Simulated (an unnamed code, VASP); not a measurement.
## Rb2SnHgAu4 in VASP and in the unnamed code

```
Hg Au Sn Rb
1.0
    -4.07736    4.07736    3.42013
     4.07736   -4.07736    3.42013
     4.07736    4.07736   -3.42013
Hg Au Sn Rb
1 4 1 2
Cartesian
  0.0000 0.0000 0.0000
  1.3953 1.3953 1.7689
  1.3953 -1.3953 5.0714
  2.6821 2.6821 -1.6512
  -1.3953 1.3953 5.0714
  0.0000 0.0000 3.4201
  4.0774 0.0000 0.0000
  0.0000 4.0774 0.0000
```

Alike in both runs: task single point; functional PBE; k mesh 4 × 4 × 4; occupations methfessel-paxton of order 1, width 0.1637 eV; no spin polarisation.

|  | VASP | unnamed code |
| --- | --- | --- |
| version | VASP 6.6.1 | unnamed code |
| potentials or method | VASP PAW PBE potentials, release 64 (Hg, Au, Sn_d, Rb_sv) | PAW plane waves |
| plane-wave cutoff (eV) | 520 | 420 |
| valence electrons in the cell | 88 | 128 |

The unnamed code gave:

* gap on the k mesh at the Fermi level (eV): none
* pressure (GPa): 6.0
* traceless stress, the component that is largest in VASP (GPa): 2.75
* rms of the force components (eV/Å): 0.677

Task: Estimate VASP's values.

Result: gap on the k mesh at the Fermi level (eV): none; pressure (GPa): 6.1; traceless stress, the component that is largest in VASP (GPa): 2.81; rms of the force components (eV/Å): 0.694.

Atom by atom the forces differ by 0.021 eV/Å (rms over components). A gap of «none» marks a metal or a gap that the smearing closes. VASP's potentials hold 88 valence electrons a cell and the unnamed code's 128, so a difference there can come from the potentials and not from the codes.

Neither program's run includes spin-orbit coupling.

Time and hardware:

|  | VASP | unnamed code |
| --- | --- | --- |
| wall time | not given | 9 s |
| run on | 1 core | 1 thread |
| processor | AMD EPYC 9R45 (Zen 5) | Intel Xeon 6975P-C (Granite Rapids) |
| launch command | `mpirun -np 1 vasp_std > vasp.out` | `dft run input.yaml --threads 1 --pin off --max-ram 2560MiB --backend cpu --events-out ev --progress --plain --runs-dir out` |

Each time is that of a single run on a host shared with other jobs, which can slow it. A time includes anything else that the run computed. The unnamed code was a development build. These times show the scale of the cost.
